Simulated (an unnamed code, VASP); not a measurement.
# BaTiO3 in VASP and in the unnamed code

File POSCAR:

```
BaTiO3
1.0
    2.8399983144      1.6396737913      2.3313532688
   -2.8399983144      1.6396737913      2.3313532688
    0.0000000000     -3.2793475827      2.3313532687
Ba Ti O
1 1 3
Direct
   -0.0032057798     -0.0032057798     -0.0032057798
    0.4833346617      0.4833346617      0.4833346617
    0.5098255445      0.5098255445      0.0194200292
    0.0194200292      0.5098255445      0.5098255445
    0.5098255445      0.0194200292      0.5098255445
```

Contents of INCAR.step1:

```
PREC = Accurate
ENCUT = 1480
ISMEAR = 0
SIGMA = 0.01
LREAL = False
LASPH = True
NELM = 120
NBANDS = 28
GGA = PE
ALGO = Normal
EDIFF = 1E-5
LWAVE = True
LCHARG = False
GGA_COMPAT = False
```

File INCAR.step2:

```
PREC = Accurate
ENCUT = 1480
EDIFF = 1E-6
ISMEAR = 0
SIGMA = 0.01
LREAL = False
LASPH = True
NELM = 120
ALGO = Normal
ISIF = 2
LWAVE = False
LCHARG = False
METAGGA = R2SCAN
LMIXTAU = True
NBANDS = 28
ISTART = 1
GGA_COMPAT = False
```

The input KPOINTS:

```
Automatic mesh
0
Gamma
  6 6 6
```

Input for the unnamed code:

```yaml
crystal:
  lattice:
    - [2.8399983144, 1.6396737913, 2.3313532688]
    - [-2.8399983144, 1.6396737913, 2.3313532688]
    - [0.0, -3.2793475827, 2.3313532687]
  atoms:
    - { symbol: Ba, position: [-0.0032057798, -0.0032057798, -0.0032057798] }
    - { symbol: Ti, position: [0.4833346617, 0.4833346617, 0.4833346617] }
    - { symbol: O, position: [0.5098255445, 0.5098255445, 0.0194200292] }
    - { symbol: O, position: [0.0194200292, 0.5098255445, 0.5098255445] }
    - { symbol: O, position: [0.5098255445, 0.0194200292, 0.5098255445] }
kpoints:
  mp_grid: { grid: [6, 6, 6] }
  band_path:
    path:
      - [0.0, 0.0, 0.0]
      - [0.5, 0.5, 0.5]
      - [0.503566118, 0.496433882, 0.5]
      - [0.5, -0.496433882, 0.496433882]
      - [0.5, 0.0, 0.0]
      - [0.498216941, -0.498216941, 0.0]
      - [0.501783059, 0.0, 0.498216941]
      - [-0.052083, 0.010417, 0.010417]
      - [0.0498216941, -0.0498216941, 0.0]
    npoints: 1
hamiltonian:
  xc: r2scan
scf:
  occupations: { method: fixed }
  n_extra_bands: 5
output:
  forces: true
  stress: true
  eigenvalues: true
  write_density: true
  write_potential: true
  elf: true
  volumetric_format: npy
```

Alike in both runs: task single point; functional r2SCAN; k mesh 6 × 6 × 6; no spin polarisation.

|  | VASP | unnamed code |
| --- | --- | --- |
| version | VASP 6.6.1 | unnamed code |
| potentials or method | VASP PAW PBE potentials, release 64 (Ba_sv, Ti_sv, O_h) | plane waves, PAW |
| plane-wave cutoff (eV) | 1480 | 500 |
| occupations | gaussian, width 0.01 eV | fixed |
| valence electrons in the cell | 40 | 40 |

|  | VASP | unnamed code | unnamed code less VASP |
| --- | --- | --- | --- |
| gap on the k mesh at the Fermi level (eV) | 2.86 | 2.87 | +0.010 |
| pressure (GPa) | 1.8 | 0.0 | -1.78 |
| traceless stress, the component that is largest in VASP (GPa) | -0.07 | 0.00 | +0.071 |
| rms of the force components (eV/Å) | 0.051 | 0.000 | -0.0510 |

VASP's potentials were made for PBE, not for r2SCAN. Atom by atom the forces differ by 0.051 eV/Å (rms over components).

Neither program's run includes spin-orbit coupling.

Time and hardware:

|  | VASP | unnamed code |
| --- | --- | --- |
| wall time | not given | 4.3 s |
| run on | 1 core | 4 threads |
| processor | Intel Xeon Platinum 8488C (Sapphire Rapids) | Arm Neoverse V2 |
| launch command | `mpirun -np 1 vasp_std > vasp.out` | `dft run input.yaml --threads 4 --pin off --max-ram 7372MiB --backend cpu --events-out ev --progress --plain --runs-dir out` |

Each run was timed once on a host shared with other jobs, which can slow it. A run may also have computed things that aren't shown. The unnamed code was a development build.
